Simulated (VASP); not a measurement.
A run of VASP 6.6.1 is set up as follows.

INCAR

```
PREC = Accurate ; ENCUT = 500
EDIFF = 1E-7 ; ISMEAR = 0
SIGMA = 0.2 ; LREAL = False
LASPH = True ; NELM = 120
ALGO = Normal ; ISIF = 3
LWAVE = False ; LCHARG = False
GGA = PE ; IBRION = 2
NSW = 36 ; EDIFFG = -0.08
GGA_COMPAT = False ; NELMIN = 4
```

File KPOINTS:

```
Automatic mesh
0
Gamma
  8 8 5
```

Contents of POSCAR:

```
SiB
1.0
    1.4369023000     -2.0072639900      0.0000000000
    1.4369023000      2.0072639900      0.0000000000
    0.0000000000      0.0000000000      4.0485546100
Si B
1 1
Direct
    0.0000000000      0.0000000000      0.0000000000
    0.5000000000      0.5000000000      0.5000000000
```

Potentials or basis: VASP PAW PBE potentials, release 64 (Si, B).

Command:

```bash
$ cat potpaw_PBE.64/Si/POTCAR potpaw_PBE.64/B/POTCAR > POTCAR
$ mpirun -np 1 vasp_std > vasp.out
```

**Question.** Predict the relaxed volume.

**Answer.** 10.67 Å³/atom.

**Question.** Estimate the space group after relaxing (to 0.1 Å).

**Answer.** Cmmm (No. 65).

**Question.** Predict the band gap on the k mesh.

**Answer.** Zero (an odd number of electrons rules out a gap without spin polarisation).

The path:
```
step  energy change (eV)  largest force (eV/Å)  pressure (GPa)  volume (Å³)
   1              0.0000                0.0000           -9.80        23.35
   2             -0.2913                0.0000           -1.43        20.96
   3             -0.3777                0.0000            6.22        19.87
   4             -0.3926                0.0000           29.18        17.71
   5             -0.4375                0.0000           14.66        18.91
   6             -0.5840                0.0000           15.97        18.77
   7             -0.6848                0.0000           31.11        18.28
   8             -0.7096                0.0000           24.04        18.50
   9             -0.7163                0.0000           27.05        18.41
  10             -0.9259                0.0000           11.03        20.03
  11             -0.9790                0.0000            0.37        21.45
  12             -0.9798                0.0000            1.23        21.32
  13             -0.9799                0.0000            1.70        21.25
  14             -0.9831                0.0000            0.97        21.30
  15             -0.9840                0.0000            0.41        21.34
```

Caveat: a cell axis changed by over 15 % at a fixed basis, so the end point is rough; an odd number of electrons without spin polarisation forces a metal; a magnetic or distorted state may lie lower.

Time and hardware: the PBE cell relaxation behind this (2 atoms in its input) took 2.3 min of wall time on one MPI rank of Intel Xeon (Emerald Rapids). The host was shared with other jobs.
